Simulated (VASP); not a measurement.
# Eu (Fm-3m) in VASP: a series of runs, part 2 of 2

VASP 6.6.1. Earlier steps stand in the parts before.

**3. Single point, PBE, collinear spin, ferromagnetic start**

INCAR

```
  ALGO = Normal
  EDIFF = 1E-6
  ENCUT = 520
  GGA = PE
  ISIF = 2
  ISMEAR = -1
  ISPIN = 2
  LASPH = True
  LCHARG = False
  LMAXMIX = 6
  LORBIT = 11
  LREAL = False
  LWAVE = False
  MAGMOM = 7
  NBANDS = 18
  NELM = 150
  PREC = Accurate
  SIGMA = 0.1
```

KPOINTS

```
k-points
0
Gamma
  13 13 13
```

POSCAR

```
Eu
1.0
    0.0000000000      2.5408397979      2.5408397979
    2.5408397979      0.0000000000      2.5408397979
    2.5408397979      2.5408397979      0.0000000000
Eu
1
Direct
    0.0000000000      0.0000000000      0.0000000000
```

Potentials or basis: VASP PAW PBE potentials, release 64 (Eu).

Command:

```console
$ cat potpaw_PBE.64/Eu/POTCAR > POTCAR
$ mpirun -np 1 vasp_std > vasp.out
```

OUTCAR:

```text
EDIFF = 1E-6
   ENCUT = 520
   GGA = PE
   ISIF = 2
   ISMEAR = -1
   ISPIN = 2
   LASPH = True
   LORBIT = 11
   LREAL = False
   NELM = 150
   PREC = Accurate

 ion  position               nearest neighbor table
   1  0.000  0.000  0.000-

  LATTYP: Found a face centered cubic cell.
 ALAT       =     5.0816795958

  Lattice vectors:

 A1 = (   0.0000000000,   2.5408397979,   2.5408397979)
 A2 = (   2.5408397979,   0.0000000000,   2.5408397979)
 A3 = (   2.5408397979,   2.5408397979,   0.0000000000)
[... 1214 lines left out ...]
  -------------------------------------------------------------------------------------
  Total        1.0459965      1.0459965      1.0459965      0.0000000     -0.0000000      0.0000000
  in kB       51.0833050     51.0833050     51.0833050      0.0000000     -0.0000000      0.0000000
  external PRESSURE =      51.0833050 kB  Pullay stress =       0.0000000 kB

 VOLUME and BASIS-vectors are now :
 -----------------------------------------------------------------------------
  energy-cutoff  :      520.00
  volume of cell :       32.81
      direct lattice vectors                 reciprocal lattice vectors
     0.000000000  2.540839798  2.540839798    -0.196785331  0.196785331  0.196785331
     2.540839798  0.000000000  2.540839798     0.196785331 -0.196785331  0.196785331
     2.540839798  2.540839798  0.000000000     0.196785331  0.196785331 -0.196785331

 POSITION                                       TOTAL-FORCE (eV/Angst)
 -----------------------------------------------------------------------------------
      0.00000      0.00000      0.00000        -0.000000     -0.000000      0.000000
 -----------------------------------------------------------------------------------
    total drift:                               -0.000000     -0.000000     -0.000000

  FREE ENERGIE OF THE ION-ELECTRON SYSTEM (eV)
  ---------------------------------------------------
  free  energy   TOTEN  =       -11.3786284274 eV

  energy  without entropy=      -11.3091130841  energy(sigma->0) =      -11.34387076

 total charge

# of ion       s       p       d       f       tot
--------------------------------------------------
    1        2.099   5.688   0.458   6.554  14.798

 magnetization (x)

# of ion       s       p       d       f       tot
--------------------------------------------------
    1        0.004  -0.077   0.238   6.548   6.713
```

OSZICAR:

```text
N       E                     dE             d eps       ncg     rms          rms(c)
DAV:   1     0.967911814856E+02    0.96791E+02   -0.66144E+03  7516   0.435E+03
DAV:   2     0.501348052657E+01   -0.91778E+02   -0.81189E+02  7680   0.287E+02
DAV:   3    -0.738651692883E+01   -0.12400E+02   -0.12086E+02  9010   0.964E+01
DAV:   4    -0.886863014412E+01   -0.14821E+01   -0.14680E+01 11792   0.245E+01
DAV:   5    -0.893779960876E+01   -0.69169E-01   -0.69063E-01 10250   0.622E+00    0.309E+01
DAV:   6    -0.122270284816E+02   -0.32892E+01   -0.30873E+00  9082   0.328E+01    0.197E+01
DAV:   7    -0.115575750900E+02    0.66945E+00   -0.22934E+00  8788   0.331E+01    0.164E+01
DAV:   8    -0.113870791407E+02    0.17050E+00   -0.59583E-01  7930   0.193E+01    0.688E+00
DAV:   9    -0.114321927593E+02   -0.45114E-01   -0.21141E-01  9990   0.101E+01    0.656E+00
DAV:  10    -0.113835043014E+02    0.48688E-01   -0.47005E-02 10206   0.418E+00    0.253E+00
DAV:  11    -0.113786973556E+02    0.48069E-02   -0.11743E-02  9892   0.214E+00    0.569E-01
DAV:  12    -0.113785900699E+02    0.10729E-03   -0.18686E-03 11342   0.779E-01    0.186E-01
DAV:  13    -0.113786647864E+02   -0.74716E-04   -0.20802E-04 11330   0.136E-01    0.158E-01
DAV:  14    -0.113786438311E+02    0.20955E-04   -0.39442E-05 10290   0.115E-01    0.851E-02
DAV:  15    -0.113786295706E+02    0.14260E-04   -0.27693E-05 10040   0.117E-01    0.180E-02
DAV:  16    -0.113786285498E+02    0.10209E-05   -0.19009E-06  7114   0.242E-02    0.347E-03
DAV:  17    -0.113786284274E+02    0.12237E-06   -0.83015E-07  5820   0.108E-02
   1 F= -.11378628E+02 E0= -.11343871E+02  d E =-.695153E-01  mag=     7.4380
```

stdout:

```text
POSCAR found type information on POSCAR Eu
 POSCAR found :  1 types and       1 ions
 scaLAPACK will be used
 LDA part: xc-table for (Slater+PW92), standard interpolation
 POSCAR, INCAR and KPOINTS ok, starting setup
 FFT: planning ... GRIDC
 FFT: planning ... GRID_SOFT
 FFT: planning ... GRID
 WAVECAR not read
 entering main loop
```

Wall time 1.8 min (1 thread of Oxide Virtual Turin-like, shared host); peak memory 0.2 GiB.

Results:

```
Free energy                                           : -11.3786 eV
Pressure                                              : 5.1 GPa
Net moment                                            : 7.44 μB per cell
Site moments                                          : Eu +6.71 μB
Valence electrons inside the program's atomic spheres : Eu 14.80
```

Caveat: the cell stands under pressure; spin-orbit coupling is left out, which moves the levels of the heavy elements; semilocal functionals describe open f shells poorly, which spoils levels, moments and volumes. The state reached can hang on the start; a lower one may exist.

**4. Relaxation of cell and atoms, PBE, collinear spin, ferromagnetic start, target pressure 5.4 GPa, at which the enthalpy is minimised**

INCAR

```
PREC = Accurate ; ENCUT = 600
EDIFF = 1E-6 ; ISMEAR = -1
SIGMA = 0.1 ; LREAL = F
LASPH = T ; NELM = 150
ALGO = Normal ; ISIF = 3
LWAVE = F ; LCHARG = F
ISPIN = 2 ; MAGMOM = 7
LORBIT = 11 ; LMAXMIX = 6
GGA = PE ; IBRION = 2
NSW = 60 ; EDIFFG = -0.005
PSTRESS = 54.0
```

KPOINTS

```
Automatic mesh
0
Gamma
  13 13 13
```

POSCAR

```
Eu
1.0
    0.0000000000      2.5394316842      2.5394316842
    2.5394316842      0.0000000000      2.5394316842
    2.5394316842      2.5394316842      0.0000000000
Eu
1
Direct
    0.0000000000      0.0000000000      0.0000000000
```

Command:

```console
$ cat potpaw_PBE.64/Eu/POTCAR > POTCAR
$ mpirun -np 1 vasp_std > vasp.out
```

Run time: 31 min. Hardware: 1 thread of Oxide Virtual Turin-like, shared host; peak memory 0.24 GiB.

It converged, with:

```yaml
Free_energy: -11.3731 eV
Relaxed_volume: 32.60 Å³/atom
Relaxed_cell: a = 3.586 Å, b = 3.586 Å, c = 3.586 Å, α = 60.00°, β = 60.00°, γ = 60.00°
Space_group_after_relaxing_to_0.1_Å: Fm-3m (No. 225)
Energy_change_on_relaxing_the_run_minimises_the_enthalpy: +5.1 meV/atom
Ionic_steps: 18
Pressure_after_relaxing: 5.4 GPa
Net_moment: 7.44 μB per cell
Site_moments: Eu +6.71 μB
Valence_electrons_inside_the_program's_atomic_spheres: Eu 14.80
```

Step by step:
| step | energy change (eV) | largest force (eV/Å) | pressure (GPa) | volume (Å³) |
| --- | --- | --- | --- | --- |
| 1 | 0.0000 | 0.0000 | 5.24 | 32.75 |
| 2 | 0.0050 | 0.0000 | 5.47 | 32.60 |
| 3 | 0.0041 | 0.0000 | 5.72 | 32.63 |
| 4 | 0.0013 | 0.0000 | 5.21 | 32.71 |
| 5 | 0.0027 | 0.0000 | 5.28 | 32.67 |
| 6 | 0.0034 | 0.0000 | 5.01 | 32.65 |
| 7 | 0.0037 | 0.0000 | 5.21 | 32.64 |
| 8 | 0.0039 | 0.0000 | 5.30 | 32.64 |
| 9 | 0.0040 | 0.0000 | 5.34 | 32.63 |
| 10 | 0.0047 | 0.0000 | 5.09 | 32.61 |
| 11 | 0.0070 | 0.0000 | 5.46 | 32.54 |
| 12 | 0.0067 | 0.0000 | 5.65 | 32.55 |
| 13 | 0.0057 | 0.0000 | 5.82 | 32.58 |
| 14 | 0.0051 | 0.0000 | 5.63 | 32.60 |
| 15 | 0.0050 | 0.0000 | 5.33 | 32.60 |
| 16 | 0.0050 | 0.0000 | 5.33 | 32.60 |
| 17 | 0.0051 | 0.0000 | 5.37 | 32.60 |
| 18 | 0.0051 | 0.0000 | 5.39 | 32.60 |

Final structure:
```
Eu
1.0
     0.00000    2.53546    2.53546
     2.53546    0.00000    2.53546
     2.53546    2.53546    0.00000
Eu
1
Direct
  0.00000 0.00000 0.00000
```

Levels at points of the mesh, in eV from the Fermi level:
Spin up:
```
           k point  band 10  band 11  band 12  band 13  band 14  band 15
(0.00, 0.00, 0.00)    -0.40    -0.40    -0.40     1.89     1.89     1.89
```
Spin down:
```tsv
k point	band 2	band 3	band 4	band 5	band 6	band 7	band 8	band 9
(0.00, 0.00, 0.00)	-17.40	-17.40	-17.40	-3.59	3.18	3.18	3.18	3.57
```

Caveat: the cell is relaxed towards a set pressure, so the run minimises the enthalpy, not the energy; spin-orbit coupling is left out, which moves the levels of the heavy elements; semilocal functionals describe open f shells poorly, which spoils levels, moments and volumes. The state reached can hang on the start; a lower one may exist.

**5. Summary**

| task | cell | cutoff (eV) | gap on the mesh (eV) | pressure (GPa) | moment (μB) |
| --- | --- | --- | --- | --- | --- |
| single point | a = 3.591 Å, angles 60.0°, 1 atom | 520 | none | 5.2 | 7.44 |
| single point | a = 3.593 Å, angles 60.0°, 1 atom | 520 | none | 5.1 | 7.44 |
| relaxation of cell and atoms | relaxed to 5.4 GPa from a = 3.591 Å, angles 60.0°, 1 atom | 600 | none | 5.4 | 7.44 |

Alike in all rows: level PBE; potentials or basis VASP PAW PBE potentials, release 64 (Eu); spin collinear, ferromagnetic start; k mesh 13 × 13 × 13; smearing fermi-dirac 0.1 eV.

Caveats: spin-orbit coupling is left out, which moves the levels of the heavy elements; semilocal functionals describe open f shells poorly, which spoils levels, moments and volumes; the cell stands under pressure (at least some runs); the cell is relaxed towards a set pressure, so the run minimises the enthalpy, not the energy (at least some runs).

Total energies depend on the potentials used, so only differences within one code and one set of settings carry meaning.
